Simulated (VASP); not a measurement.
Write the native input for VASP 6.6.1 that does the following.

- Task: single point
- Functional: LDA
- Potentials or basis: VASP PAW LDA potentials, release 64 (Ta_pv, O)
- Cutoff: 600 eV
- k mesh: 8 × 8 × 8
- Occupations: gaussian, width 0.05 eV
- Spin: no spin polarisation
- Dipole correction: no
- Further INCAR settings: ALGO = Normal; EDIFF = 1e-06; NBANDS = 35

The structure of Ta2O5 lies in POSCAR:

```
Ta2O5
1.0
   -2.4203000000      2.4203000000      4.9268500000
    2.4203000000     -2.4203000000      4.9268500000
    2.4203000000      2.4203000000     -4.9268500000
Ta O
2 5
Direct
    0.1963721092      0.1963721092      0.0000000000
    0.8036278908      0.8036278908      0.0000000000
    0.0000000000      0.0000000000      0.0000000000
    0.5000000000      0.0000000000      0.0000000000
    0.0000000000      0.5000000000      0.0000000000
    0.0000000000      0.0000000000      0.5000000000
    0.5000000000      0.5000000000      0.5000000000
```

The input as run:

INCAR

```
PREC = Accurate ; ENCUT = 600
EDIFF = 1E-6 ; ISMEAR = 0
SIGMA = 0.05 ; LREAL = F
LASPH = T ; NELM = 120
ALGO = Normal ; ISIF = 2
LWAVE = F ; LCHARG = F
NBANDS = 35 ; GGA_COMPAT = F
```

KPOINTS

```
regular mesh
0
Gamma
  8 8 8
```

Potentials or basis: VASP PAW LDA potentials, release 64 (Ta_pv, O).

Launch:

```bash
$ cat potpaw_LDA.64/Ta_pv/POTCAR potpaw_LDA.64/O/POTCAR > POTCAR
$ mpirun -np 1 vasp_std > vasp.out
```

It gave:

```
Pressure               : 34.1 GPa
Largest force          : 7.596 eV/Å
Band gap on the k mesh : 1.64 eV
```

Caveat: the stress differs along the axes, from 4 to 49 GPa; spin-orbit coupling is left out, which moves the levels of the heavy elements; forces of over 1 eV/Å act on the atoms, so gaps and moduli don't describe the material at rest.

It took 6.4 min on 1 thread of Oxide Virtual Turin-like Processor, with other jobs on the host, peak memory 0.37 GiB.
